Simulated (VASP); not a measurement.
Set up this calculation in VASP 6.6.1, as the native input.

* Task: single point
* Functional: PBE
* Potentials or basis: VASP PAW PBE potentials, release 64 (Li_sv, Ta_pv, O)
* Cutoff: 750 eV
* k mesh: 6 × 6 × 6
* Occupations: gaussian, width 0.01 eV
* Spin: no spin polarisation
* Dipole correction: no
* Further INCAR settings: ALGO = Normal; EDIFF = 1e-06; NBANDS = 43

The structure of LiTaO3 lies in POSCAR:

```
LiTaO3
1.0
    2.5770000000      1.4878320000      4.5943330000
   -2.5770000000      1.4878320000      4.5943330000
    0.0000000000     -2.9756630000      4.5943330000
Li Ta O
2 2 6
Direct
    0.2808000000      0.2808000000      0.2808000000
    0.7808000000      0.7808000000      0.7808000000
    0.0009000000      0.0009000000      0.0009000000
    0.5009000000      0.5009000000      0.5009000000
    0.1192700000      0.3637000000      0.7264300000
    0.7264300000      0.1192700000      0.3637000000
    0.3637000000      0.7264300000      0.1192700000
    0.2264300000      0.8637000000      0.6192700000
    0.8637000000      0.6192700000      0.2264300000
    0.6192700000      0.2264300000      0.8637000000
```

These files were run (other wordings do the same):

INCAR

```
SYSTEM = LiTaO3
PREC = Accurate
ENCUT = 750
EDIFF = 1E-6
ISMEAR = 0
SIGMA = 0.01
LREAL = .False.
LASPH = .True.
NELM = 120
ALGO = Normal
ISIF = 2
LWAVE = .False.
LCHARG = .False.
GGA = PE
NBANDS = 43
GGA_COMPAT = .False.
```

KPOINTS

```
regular mesh
0
Gamma
  6 6 6
  0 0 0
```

Potentials or basis: VASP PAW PBE potentials, release 64 (Li_sv, Ta_pv, O).

The run is started by

```sh
$ cat potpaw_PBE.64/Li_sv/POTCAR potpaw_PBE.64/Ta_pv/POTCAR potpaw_PBE.64/O/POTCAR > POTCAR
$ mpirun -np 1 vasp_std > vasp.out
```

It gave:

The pressure is 5.8 GPa, the largest force is 0.286 eV/Å and the band gap on the k mesh is 3.87 eV (least direct gap 3.89 eV).

Caveat: the cell stands under pressure; spin-orbit coupling is left out, which moves the levels of the heavy elements.

Run time: 8.2 min on 1 thread of Oxide Virtual Turin-like Processor (shared host), peak memory 0.43 GiB.
